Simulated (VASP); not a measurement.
# LiF (Fm-3m) in VASP: further runs

LiF is run at these levels: r2SCAN; tasks: single point, relaxation of cell and atoms.

All numbers are computed with VASP 6.6.1; they aren't measurements. Logs are shortened: lines on timing, memory, paths and dates and some standing lists are left out, and cuts for length are marked.

## 1. The cell of the first run

It takes space group Fm-3m (No. 225, cubic). Conventional cell: a = 3.973 Å, b = 3.973 Å, c = 3.973 Å, α = 90.00°, β = 90.00°, γ = 90.00°. Li (site symmetry m-3m) has 6 F at 1.99 Å within 2.6 Å. F (site symmetry m-3m) has 6 Li at 1.99 Å within 2.6 Å.

## 2. Single point, r2SCAN

POSCAR

```
LiF
1.0
    0.0000000000      1.9865104292      1.9865104292
    1.9865104292      0.0000000000      1.9865104292
    1.9865104292      1.9865104292      0.0000000000
Li F
1 1
Direct
    0.0000000000      0.0000000000      0.0000000000
    0.5000000000      0.5000000000      0.5000000000
```

INCAR.step1

```
SYSTEM = LiF
  PREC = Accurate
  ENCUT = 520
  ISMEAR = 0
  SIGMA = 0.01
  LREAL = .False.
  LASPH = .True.
  NELM = 100
  NBANDS = 12
  GGA = PE
  ALGO = Normal
  EDIFF = 1E-4
  LWAVE = .True.
  LCHARG = .False.
```

INCAR.step2

```
SYSTEM = LiF
  PREC = Accurate
  ENCUT = 520
  EDIFF = 1E-6
  ISMEAR = 0
  SIGMA = 0.01
  LREAL = .False.
  LASPH = .True.
  NELM = 100
  ALGO = Normal
  ISIF = 2
  LWAVE = .False.
  LCHARG = .False.
  METAGGA = R2SCAN
  LMIXTAU = .True.
  NBANDS = 12
  ISTART = 1
```

KPOINTS

```
regular mesh
0
Gamma
  10 10 10
  0 0 0
```

Potentials or basis: VASP PAW PBE potentials, release 64 (Li_sv, F).

On the command line:

```
> cat potpaw_PBE.64/Li_sv/POTCAR potpaw_PBE.64/F/POTCAR > POTCAR
> cp INCAR.step1 INCAR
> mpirun -np 1 vasp_std > vasp.out
> cp INCAR.step2 INCAR
> mpirun -np 1 vasp_std > vasp.out
```

OUTCAR:

```text
SYSTEM = LiF
   PREC = Accurate
   ENCUT = 520
   EDIFF = 1E-6
   ISMEAR = 0
   LREAL = .False.
   LASPH = .True.
   NELM = 100
   ISIF = 2
   METAGGA = R2SCAN
   ISTART = 1

 ion  position               nearest neighbor table
   1  0.000  0.000  0.000-   2 1.99   2 1.99   2 1.99   2 1.99   2 1.99   2 1.99
   2  0.500  0.500  0.500-   1 1.99   1 1.99   1 1.99   1 1.99   1 1.99   1 1.99

  LATTYP: Found a face centered cubic cell.
 ALAT       =     3.9730208584

  Lattice vectors:

 A1 = (   0.0000000000,   1.9865104292,   1.9865104292)
 A2 = (   1.9865104292,   0.0000000000,   1.9865104292)
 A3 = (   1.9865104292,   1.9865104292,   0.0000000000)

Analysis of symmetry for initial positions (statically):
=====================================================================
 Subroutine PRICEL returns:
 Original cell was already a primitive cell.

 Routine SETGRP: Setting up the symmetry group for a
 face centered cubic supercell.

 Subroutine GETGRP returns: Found 48 space group operations
 (whereof 48 operations were pure point group operations)
 out of a pool of 48 trial point group operations.

The static configuration has the point symmetry O_h .

Analysis of symmetry for dynamics (positions and initial velocities):
=====================================================================
 Subroutine PRICEL returns:
 Original cell was already a primitive cell.

 Routine SETGRP: Setting up the symmetry group for a
 face centered cubic supercell.

 Subroutine GETGRP returns: Found 48 space group operations
 (whereof 48 operations were pure point group operations)
 out of a pool of 48 trial point group operations.

The dynamic configuration has the point symmetry O_h .

 Subroutine INISYM returns: Found 48 space group operations
 (whereof 48 operations are pure point group operations),
 and found     1 'primitive' translations

----------------------------------------------------------------------------------------

                                     Primitive cell

  volume of cell :      15.6784

  direct lattice vectors                    reciprocal lattice vectors
     0.000000000  1.986510429  1.986510429    -0.251697647  0.251697647  0.251697647
     1.986510429  0.000000000  1.986510429     0.251697647 -0.251697647  0.251697647
     1.986510429  1.986510429  0.000000000     0.251697647  0.251697647 -0.251697647

  length of vectors
     2.809349991  2.809349991  2.809349991     0.435953112  0.435953112  0.435953112

  position of ions in fractional coordinates (direct lattice)
     0.000000000  0.000000000  0.000000000
     0.500000000  0.500000000  0.500000000

  ion indices of the primitive-cell ions
   primitive index   ion index
                 1           1
                 2           2

----------------------------------------------------------------------------------------

 KPOINTS: regular mesh

Automatic generation of k-mesh.
 Grid dimensions read from file:
 generate k-points for:   10   10   10

 Generating k-lattice:

  Cartesian coordinates                     Fractional coordinates (reciprocal lattice)
    -0.025169765  0.025169765  0.025169765     0.100000000  0.000000000  0.000000000
     0.025169765 -0.025169765  0.025169765     0.000000000  0.100000000  0.000000000
     0.025169765  0.025169765 -0.025169765     0.000000000  0.000000000  0.100000000

  Length of vectors
     0.043595311  0.043595311  0.043595311

  Shift w.r.t. Gamma in fractional coordinates (k-lattice)
     0.000000000  0.000000000  0.000000000

 Subroutine IBZKPT returns following result:
 ===========================================

 Found     47 irreducible k-points:

 Following reciprocal coordinates:
            Coordinates               Weight
  0.000000  0.000000  0.000000      1.000000
  0.100000  0.000000  0.000000      8.000000
  0.200000  0.000000  0.000000      8.000000
  0.300000  0.000000  0.000000      8.000000
  0.400000  0.000000  0.000000      8.000000
  0.500000  0.000000  0.000000      4.000000
[... 16 lines left out ...]
  0.300000  0.300000  0.000000      6.000000
  0.400000  0.300000  0.000000     24.000000
 [... further k-points ...]
   k-points           NKPTS =     47   k-points in BZ     NKDIM =     47   number of bands    NBANDS=     12
   number of dos      NEDOS =    301   number of ions     NIONS =      2
   total plane-waves  NPLWV =  13824
   dimension x,y,z NGX =    24 NGY =   24 NGZ =   24
   dimension x,y,z NGXF=    48 NGYF=   48 NGZF=   48
   ions per type =               1   1
   NGX,Y,Z   is equivalent  to a cutoff of  14.20, 14.20, 14.20 a.u.
   NGXF,Y,Z  is equivalent  to a cutoff of  28.40, 28.40, 28.40 a.u.
 SYSTEM =  LiF
   PREC   = accura    normal or accurate (medium, high low for compatibility)
   ISTART =      1    job   : 0-new  1-cont  2-samecut
   ICHARG =      0    charge: 1-file 2-atom 10-const
   ISPIN  =      1    spin polarized calculation?
   LNONCOLLINEAR =      F non collinear calculations
   LSORBIT =      F    spin-orbit coupling
   LASPH  =      T    aspherical Exc in radial PAW
   ENCUT  =  520.0 eV  38.22 Ry    6.18 a.u.   5.22  5.22  5.22*2*pi/ulx,y,z
   NELM   =    100;   NELMIN=  2; NELMDL=  0     # of ELM steps
   EDIFF  = 0.1E-05   stopping-criterion for ELM
   LREAL  =      F    real-space projection
   EDIFFG = 0.1E-04   stopping-criterion for IOM
   NSW    =      0    number of steps for IOM
   IBRION =     -1    ionic relax: 0-MD 1-quasi-New 2-CG
   NFREE  =      0    steps in history (QN), initial steepest desc. (CG)
   ISIF   =      2    stress and relaxation
   ISYM   =      2    0-nonsym 1-usesym 2-fastsym
   POTIM  = 0.5000    time-step for ionic-motion
   TEBEG  =    0.0;   TEEND  =   0.0 temperature during run
   PSTRESS=    0.0 pullay stress
   NELECT =      10.0000    total number of electrons
   NUPDOWN=      -1.0000    fix difference up-down
   EMIN   =  10.00;   EMAX   =-10.00  energy-range for DOS
   EFERMI =   0.00;   METHOD = LEGACY
   ISMEAR =     0;   SIGMA  =   0.01  broadening in eV -4-tet -1-fermi 0-gaus
   EFERMI_NEDOS =   21; number of points for ismear=-14 and -15
   IALGO  =     38    algorithm
   IMIX   =      4    mixing-type and parameters
     AMIX     =   0.40;   BMIX     =  1.00
     AMIX_MAG =   1.60;   BMIX_MAG =  1.00
  volume/ion in A,a.u.               =       7.84        52.90
  Fermi-wavevector in a.u.,A,eV,Ry     =   1.409204  2.663010 27.019224  1.985857
  Thomas-Fermi vector in A             =   2.531284
   LORBIT       =      0    0 simple, 1 ext, 2 COOP (PROOUT), +10 PAW based schemes
   METAGGA = R2SCAN    functional components
   LHFCALC =     F    Hartree Fock is set to
   AEXX    =    0.0000 exact exchange contribution
   IVDW    =     0    specifies the selected vdW correction
   LEPSILON=     F    determine dielectric tensor
   LRPA    =     F    only Hartree local field effects (RPA)
 non-spin polarized calculation
 Gauss-broadening in eV      SIGMA  =   0.01
  energy-cutoff  :      520.00
  volume of cell :       15.68
 maximum number of plane-waves:       444
 NGX is ok and might be reduce to    24

 number of electron       9.9999999 magnetization

 Free energy of the ion-electron system (eV)
  ---------------------------------------------------
  ext. energy  EPLUGINS =         0.00000000
  ---------------------------------------------------
  free energy    TOTEN  =       -11.90269959 eV

  energy without entropy =      -11.90269959  energy(sigma->0) =      -11.90269959

 E-fermi :  -1.1709     XC(G=0): -10.7669

 val. band max:       -1.3864420042   @ k =   0.0000   0.0000   0.0000
 cond. band min:       9.2875066466   @ k =   0.0000   0.0000   0.0000
 fundamental gap:     10.6739486508
 Fermi energy:        -1.1708971437

 k-point     1 :       0.0000    0.0000    0.0000
  band No.  band energies     occupation
      1     -43.3699      2.00000
      2     -22.5972      2.00000
      3      -1.3864      2.00000
      4      -1.3864      2.00000
      5      -1.3864      2.00000
      6       9.2875      0.00000
      7      24.5107      0.00000
      8      24.5107      0.00000
      9      24.5108      0.00000
     10      25.2848      0.00000
     11      25.2848      0.00000
     12      25.2858      0.00000

 k-point     2 :       0.1000    0.0000    0.0000
  band No.  band energies     occupation
      1     -43.3635      2.00000
      2     -22.5580      2.00000
      3      -1.6786      2.00000
      4      -1.4123      2.00000
      5      -1.4123      2.00000
      6       9.5662      0.00000
      7      21.6620      0.00000
      8      23.4817      0.00000
      9      23.4822      0.00000
     10      25.9600      0.00000
     11      25.9603      0.00000
     12      26.4034      0.00000

 k-point     3 :       0.2000    0.0000    0.0000
  band No.  band energies     occupation
      1     -43.3464      2.00000
      2     -22.4513      2.00000
      3      -2.3879      2.00000
      4      -1.4787      2.00000
      5      -1.4787      2.00000
      6      10.1791      0.00000
      7      19.1047      0.00000
      8      21.9157      0.00000
      9      21.9163      0.00000
     10      27.2174      0.00000
     11      27.2174      0.00000
     12      27.4497      0.00000
[... 286 lines left out ...]
 k-point    23 :       0.3000    0.3000    0.0000
  band No.  band energies     occupation
      1     -43.3131      2.00000
      2     -22.1645      2.00000
      3      -3.3700      2.00000
      4      -2.0981      2.00000
      5      -2.0981      2.00000
      6      12.4757      0.00000
      7      17.7931      0.00000
      8      19.7819      0.00000
      9      21.1572      0.00000
     10      21.1575      0.00000
     11      35.3153      0.00000
     12      35.8734      0.00000

 k-point    24 :       0.4000    0.3000    0.0000
  band No.  band energies     occupation
      1     -43.3006      2.00000
      2     -22.0490      2.00000
      3      -3.8199      2.00000
      4      -2.3203      2.00000
      5      -2.2042      2.00000
      6      13.3045      0.00000
      7      16.7491      0.00000
      8      19.2785      0.00000
      9      20.9109      0.00000
     10      21.9248      0.00000
     11      35.2361      0.00000
     12      35.7787      0.00000

 [... further k-points ...]

------------------------ aborting loop because EDIFF is reached ----------------------------------------

  FORCE on cell =-STRESS in cart. coord.  units (eV):
  Direction    XX          YY          ZZ          XY          YZ          ZX
  --------------------------------------------------------------------------------------
  -------------------------------------------------------------------------------------
  Total        0.0388098      0.0388098      0.0388098      0.0000000      0.0000000     -0.0000000
  in kB        3.9659719      3.9659719      3.9659719      0.0000000      0.0000000     -0.0000000
  external PRESSURE =       3.9659719 kB  Pullay stress =       0.0000000 kB

 VOLUME and BASIS-vectors are now :
 -----------------------------------------------------------------------------
  energy-cutoff  :      520.00
  volume of cell :       15.68
      direct lattice vectors                 reciprocal lattice vectors
     0.000000000  1.986510429  1.986510429    -0.251697647  0.251697647  0.251697647
     1.986510429  0.000000000  1.986510429     0.251697647 -0.251697647  0.251697647
     1.986510429  1.986510429  0.000000000     0.251697647  0.251697647 -0.251697647

 POSITION                                       TOTAL-FORCE (eV/Angst)
 -----------------------------------------------------------------------------------
      0.00000      0.00000      0.00000         0.000000      0.000000     -0.000000
      1.98651      1.98651      1.98651        -0.000000     -0.000000      0.000000
 -----------------------------------------------------------------------------------
    total drift:                               -0.000000     -0.000000      0.000000

  FREE ENERGIE OF THE ION-ELECTRON SYSTEM (eV)
  ---------------------------------------------------
  free  energy   TOTEN  =       -11.9026995940 eV

  energy  without entropy=      -11.9026995940  energy(sigma->0) =      -11.90269959
```

Run time: 32 s. Hardware: 1 thread of Intel Xeon 6975P-C, shared host; peak memory 0.13 GiB.

What came out:

```
Free energy            : -11.9027 eV
Band gap on the k mesh : 10.67 eV
```

Caveat: the cutoff is under 1.25 times the usual one of these potentials, so pressure, stress and relaxed cells hold a basis-set (Pulay) error; the PAW data sets were made with another functional, which shifts forces and pressure a little.

## 3. Single point, r2SCAN

This run uses another cell than the first one, of 7.75 Å³/atom.

POSCAR

```
LiF
1.0
    0.0000000000      1.9786883961      1.9786883961
    1.9786883961      0.0000000000      1.9786883961
    1.9786883961      1.9786883961      0.0000000000
Li F
1 1
Direct
    0.0000000000      0.0000000000      0.0000000000
    0.5000000000      0.5000000000      0.5000000000
```

INCAR.step1

```
PREC = Accurate
ENCUT = 520
ISMEAR = 0
SIGMA = 0.01
LREAL = False
LASPH = True
NELM = 100
NBANDS = 12
GGA = PE
ALGO = Normal
EDIFF = 1E-4
LWAVE = True
LCHARG = False
```

INCAR.step2

```
PREC = Accurate
ENCUT = 520
EDIFF = 1E-7
ISMEAR = 0
SIGMA = 0.01
LREAL = False
LASPH = True
NELM = 100
ALGO = Normal
ISIF = 2
LWAVE = False
LCHARG = False
METAGGA = R2SCAN
LMIXTAU = True
NBANDS = 12
ISTART = 1
```

KPOINTS

```
regular mesh
0
Gamma
  10 10 10
```

Potentials or basis: VASP PAW PBE potentials, release 64 (Li_sv, F).

On the command line:

```
> cat potpaw_PBE.64/Li_sv/POTCAR potpaw_PBE.64/F/POTCAR > POTCAR
> cp INCAR.step1 INCAR
> mpirun -np 1 vasp_std > vasp.out
> cp INCAR.step2 INCAR
> mpirun -np 1 vasp_std > vasp.out
```

It took 38 s on 1 thread of Intel Xeon 6975P-C, shared host; peak memory 0.14 GiB.

The run converged. Its results:

| Item | Value |
| --- | --- |
| Free energy | -11.9010 eV |
| Band gap on the k mesh | 10.79 eV |

Levels at points of the mesh, in eV from the valence-band top:
| k point | band 3 | band 4 | band 5 | band 6 | band 7 | band 8 |
| --- | --- | --- | --- | --- | --- | --- |
| (0.00, 0.00, 0.00) | 0.00 | 0.00 | 0.00 | 10.79 | 26.02 | 26.02 |
| (0.50, 0.00, 0.00) | -2.65 | -0.26 | -0.26 | 12.14 | 18.81 | 20.89 |
| (0.50, 0.50, 0.00) | -3.24 | -1.09 | -1.09 | 16.60 | 17.71 | 19.81 |

Caveat: the cutoff is under 1.25 times the usual one of these potentials, so pressure, stress and relaxed cells hold a basis-set (Pulay) error; the PAW data sets were made with another functional, which shifts forces and pressure a little. A k mesh can miss the band edges.

## 4. Relaxation of cell and atoms, r2SCAN, target pressure 1 GPa, at which the enthalpy is minimised

This run uses another cell than the first one, of 7.94 Å³/atom.

POSCAR

```
LiF
1.0
    0.0000000000      1.9948989856      1.9948989856
    1.9948989856      0.0000000000      1.9948989856
    1.9948989856      1.9948989856      0.0000000000
Li F
1 1
Direct
    0.0000000000      0.0000000000      0.0000000000
    0.5000000000      0.5000000000      0.5000000000
```

INCAR.step1

```
SYSTEM = LiF
ALGO     = Normal         ! electronic algorithm
EDIFF    = 1E-4           ! SCF threshold, eV
ENCUT    = 600            ! plane-wave cutoff, eV
GGA      = PE             ! functional
ISMEAR   = 0              ! smearing method
LASPH    = .TRUE.         ! aspherical terms in the spheres
LCHARG   = .FALSE.        ! write CHGCAR
LREAL    = .FALSE.        ! projectors in reciprocal space
LWAVE    = .TRUE.         ! write WAVECAR
NELM     = 60             ! most SCF steps
PREC     = Accurate       ! precision mode
SIGMA    = 0.01           ! smearing width, eV
```

INCAR.step2

```
SYSTEM = LiF
ALGO     = Normal         ! electronic algorithm
EDIFF    = 1E-6           ! SCF threshold, eV
EDIFFG   = -0.002         ! ionic threshold
ENCUT    = 600            ! plane-wave cutoff, eV
IBRION   = 2              ! ionic algorithm
ISIF     = 3              ! what is computed and relaxed
ISMEAR   = 0              ! smearing method
ISTART   = 1            
LASPH    = .TRUE.         ! aspherical terms in the spheres
LCHARG   = .FALSE.        ! write CHGCAR
LMIXTAU  = .TRUE.       
LREAL    = .FALSE.        ! projectors in reciprocal space
LWAVE    = .FALSE.        ! write WAVECAR
METAGGA  = R2SCAN         ! meta-GGA
NELM     = 60             ! most SCF steps
NSW      = 100            ! ionic steps
PREC     = Accurate       ! precision mode
PSTRESS  = 10.0         
SIGMA    = 0.01           ! smearing width, eV
```

KPOINTS

```
k-points
0
G
  10 10 10
  0 0 0
```

On the command line:

```
> cat potpaw_PBE.64/Li_sv/POTCAR potpaw_PBE.64/F/POTCAR > POTCAR
> cp INCAR.step1 INCAR
> mpirun -np 1 vasp_std > vasp.out
> cp INCAR.step2 INCAR
> mpirun -np 1 vasp_std > vasp.out
```

Run time: 85 s. Hardware: 1 thread of Intel Xeon 6975P-C, shared host; peak memory 0.14 GiB.

It converged, with:

* Free energy: -11.9080 eV
* Relaxed volume: 7.75 Å³/atom
* Relaxed cell: a = 2.799 Å, b = 2.799 Å, c = 2.799 Å, α = 60.00°, β = 60.00°, γ = 60.00°
* Space group after relaxing (to 0.1 Å): Fm-3m (No. 225)
* Energy change on relaxing (the run minimises the enthalpy): -0.1 meV/atom
* Ionic steps: 4
* Pressure after relaxing: 1.0 GPa
* Band gap on the k mesh: 10.79 eV

Step by step:
| step | energy change (eV) | largest force (eV/Å) | pressure (GPa) | volume (Å³) |
| --- | --- | --- | --- | --- |
| 1 | 0.0000 | 0.0000 | -1.03 | 15.88 |
| 2 | -0.0006 | 0.0000 | 0.24 | 15.65 |
| 3 | -0.0003 | 0.0000 | 0.80 | 15.55 |
| 4 | -0.0001 | 0.0000 | 1.00 | 15.51 |

Final structure:
```
Li F
1.0
     0.00000    1.97930    1.97930
     1.97930    0.00000    1.97930
     1.97930    1.97930    0.00000
Li F
1 1
Cartesian
  3.9586 1.9793 1.9793
  1.9793 1.9793 1.9793
```

Levels at points of the mesh, in eV from the valence-band top:
| k point | band 2 | band 3 | band 4 | band 5 | band 6 | band 7 | band 8 | band 9 |
| --- | --- | --- | --- | --- | --- | --- | --- | --- |
| (0.00, 0.00, 0.00) | -21.24 | 0.00 | 0.00 | 0.00 | 10.79 | 26.01 | 26.01 | 26.01 |
| (0.50, 0.00, 0.00) | -20.79 | -2.65 | -0.26 | -0.26 | 12.13 | 18.80 | 20.87 | 20.87 |
| (0.50, 0.50, 0.00) | -20.49 | -3.23 | -1.09 | -1.09 | 16.59 | 17.71 | 19.81 | 22.58 |

Caveat: the cutoff is under 1.25 times the usual one of these potentials, so pressure, stress and relaxed cells hold a basis-set (Pulay) error; the cell is relaxed towards a set pressure, so the run minimises the enthalpy, not the energy; the PAW data sets were made with another functional, which shifts forces and pressure a little. A k mesh can miss the band edges.

## 5. The runs side by side

| task | cell | cutoff (eV) | gap on the mesh (eV) |
| --- | --- | --- | --- |
| single point | a = 2.809 Å, angles 60.0°, 2 atoms | 520 | 10.67 |
| single point | a = 2.798 Å, angles 60.0°, 2 atoms | 520 | 10.79 |
| relaxation of cell and atoms | relaxed to 1 GPa from a = 2.821 Å, angles 60.0°, 2 atoms | 600 | 10.79 |

Alike in all rows: level r2SCAN; potentials or basis VASP PAW PBE potentials, release 64 (Li_sv, F); no spin polarisation; k mesh 10 × 10 × 10; smearing gaussian 0.01 eV.

Caveats: the cutoff is under 1.25 times the usual one of these potentials, so pressure, stress and relaxed cells hold a basis-set (Pulay) error; the PAW data sets were made with another functional, which shifts forces and pressure a little; the cell is relaxed towards a set pressure, so the run minimises the enthalpy, not the energy (at least some runs).

Total energies depend on the potentials used, so only differences within one code and one set of settings carry meaning.
